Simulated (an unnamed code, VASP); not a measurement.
One calculation of Ga2BSb3, two programs

```
CELL_PARAMETERS angstrom
3.17831 0.00000 0.00000
0.00000 3.17831 0.00000
0.00000 0.00000 15.03271
ATOMIC_POSITIONS crystal
Ga 0.50000 0.50000 0.84704
Ga 0.50000 0.50000 0.15296
B 0.00000 0.00000 0.50000
Sb 0.00000 0.00000 0.00000
Sb 0.00000 0.00000 0.35587
Sb 0.00000 0.00000 0.64413
```

Alike in both runs: functional PBE; k mesh 12 × 12 × 4; occupations gaussian, width 0.1 eV; no spin polarisation.

The unnamed code relaxed the structure, and its values are those at the end. VASP's run is a single point on that final structure, the one shown.

|  | VASP | unnamed code |
| --- | --- | --- |
| version | VASP 6.6.1 | unnamed code |
| potentials or method | VASP PAW PBE potentials, release 64 (Ga_d, B, Sb) | scalar-relativistic, plane waves, PAW |
| plane-wave cutoff (eV) | 520 | 420 |
| valence electrons in the cell | 44 | 74 |

```csv
,VASP,unnamed code,unnamed code less VASP
gap on the k mesh at the Fermi level (eV),none,none,-
pressure (GPa),0.2,0.0,-0.13
rms of the force components (eV/Å),0.032,0.001,-0.0306
```

A gap of «none» marks a metal or a gap that the smearing closes. VASP's potentials hold 44 valence electrons a cell and the unnamed code's 74, so a difference there can come from the potentials and not from the codes.

Spin-orbit coupling is off throughout.

How long it took:

|  | unnamed code | VASP |
| --- | --- | --- |
| wall time | 7.2 min | not given |
| run on | 1 thread | 1 core |
| processor | Intel Xeon at 2.7 GHz | AMD EPYC 9R45 (Zen 5) |
| launch command | `dft run input.yaml --threads 1 --pin off --max-ram 2560MiB --backend cpu --events-out ev --progress --plain --runs-dir out` | `mpirun -np 1 vasp_std > vasp.out` |

Each time is that of a single run on a host shared with other jobs, which can slow it. The unnamed code's time covers its whole relaxation, of 7 steps. The unnamed code was a development build. These times show the scale of the cost.
